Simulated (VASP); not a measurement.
Write the native input for VASP 6.6.1 that does the following.

| Item | Value |
| --- | --- |
| Task | single point |
| Functional | PBEsol |
| Potentials or basis | VASP PAW PBE potentials, release 64 (Si) |
| Cutoff | 400 eV |
| k mesh | 2 × 2 × 2 |
| Occupations | fermi-dirac, width 0.05 eV |
| Spin | no spin polarisation |
| Dipole correction | no |
| Further INCAR settings | ALGO = Normal; EDIFF = 1e-06; NBANDS = 48 |

The structure of Si (a cell with a defect) lies in POSCAR:

```
Si
1.0
    0.0000000000      5.4300000000      5.4300000000
    5.4300000000      0.0000000000      5.4300000000
    5.4300000000      5.4300000000      0.0000000000
Si
17
Direct
    0.1906537753      0.1062707182     -0.0451841621
    0.2415930018      0.1340239411      0.2409300184
   -0.0915561694      0.0693462247      0.6028453039
    0.2359023941      0.1437476980      0.5445580110
    0.0937845304      0.6946132597      0.1904143646
    0.2530110497      0.7964732965     -0.1926058932
   -0.1980110497      0.1997237569      0.9121546961
    0.0383793738      0.7053038674      0.7008103131
    0.7017863720     -0.2039963168      0.2705340700
    0.4569981584      0.3288213628      0.1700552486
    0.8396593002      0.1788121547      0.1813904236
    0.6604511971     -0.1204143646      0.9318876611
    0.3174401473      0.4099815838     -0.1232228361
    0.5613443831      0.6181767956     -0.0987845304
    0.9113167587      0.4901381215      0.1398250460
    0.6350368324      1.0190883978      0.5697697974
   -0.0599447514      0.5309208103      0.6044751381
```

These files were run (other wordings do the same):

INCAR

```
PREC = Accurate ; ENCUT = 400
EDIFF = 1E-6 ; ISMEAR = -1
SIGMA = 0.05 ; LREAL = False
LASPH = True ; NELM = 120
ALGO = Normal ; ISIF = 2
LWAVE = False ; LCHARG = True
GGA = PS ; LELF = True
LVHAR = True ; NBANDS = 48
GGA_COMPAT = False
```

KPOINTS

```
Automatic mesh
0
Gamma
  2 2 2
```

Potentials or basis: VASP PAW PBE potentials, release 64 (Si).

The run is started by

```sh
$ cat potpaw_PBE.64/Si/POTCAR > POTCAR
$ mpirun -np 1 vasp_std > vasp.out
```

It gave:

The pressure is -2.9 GPa and the largest force is 3.611 eV/Å. The band gap on the k mesh is zero (bands 34 and 35 overlap by 0.21 eV).

Caveat: the k points lie up to 0.50 Å⁻¹ apart; the atoms stand as in a frame of molecular dynamics; the PAW data sets were made with another functional, which shifts forces and pressure a little.

Run time: 110 s on 1 thread of Intel Xeon 8481C (shared host), peak memory 0.34 GiB.
